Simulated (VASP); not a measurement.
Input of a VASP 6.6.1 run:

File INCAR:

```
SYSTEM = SnTe
PREC     = Accurate       ! precision mode
ENCUT    = 500            ! plane-wave cutoff, eV
EDIFF    = 1E-6           ! SCF threshold, eV
ISMEAR   = -1             ! smearing method
SIGMA    = 0.05           ! smearing width, eV
LREAL    = .FALSE.        ! projectors in reciprocal space
LASPH    = .TRUE.         ! aspherical terms in the spheres
NELM     = 120            ! most SCF steps
ALGO     = Normal         ! electronic algorithm
ISIF     = 2              ! what is computed and relaxed
LWAVE    = .FALSE.        ! write WAVECAR
LCHARG   = .FALSE.        ! write CHGCAR
GGA      = PS             ! functional
NBANDS   = 17             ! bands
GGA_COMPAT= .FALSE.
```

KPOINTS

```
Automatic mesh
0
G
  4 4 4
  0 0 0
```

The input POSCAR:

```
SnTe
1.0
   -0.0965600000      3.6660900000      3.5651100000
    3.4024600000      0.0587000000      3.4098500000
    3.5745200000      3.6828900000     -0.1133600000
Sn Te
1 1
Direct
    0.9944490950      0.0091122281      0.9985627993
    0.7534500000      0.7535400000      0.7472100000
```

Potentials or basis: VASP PAW PBE potentials, release 64 (Sn_d, Te).

Run with:

```sh
$ cat potpaw_PBE.64/Sn_d/POTCAR potpaw_PBE.64/Te/POTCAR > POTCAR
$ mpirun -np 1 vasp_std > vasp.out
```

(1) Estimate the pressure.

(2) Estimate the band gap on the k mesh.

(3) What does it give for the largest force?

## Answers

(1) -0.9 GPa.

(2) zero (bands 10 and 11 overlap by 0.05 eV).

(3) 0.340 eV/Å.

Caveat: the k points lie up to 0.40 Å⁻¹ apart; semilocal functionals underestimate gaps, and a narrow one can read as zero; the PAW data sets were made with another functional, which shifts forces and pressure a little; spin-orbit coupling is left out, which moves the levels of the heavy elements.

Cost: the PBEsol single point behind this (2 atoms in its input) took 67 s of wall time on one MPI rank of Intel Xeon 8481C. The host was shared, so the time is rough.
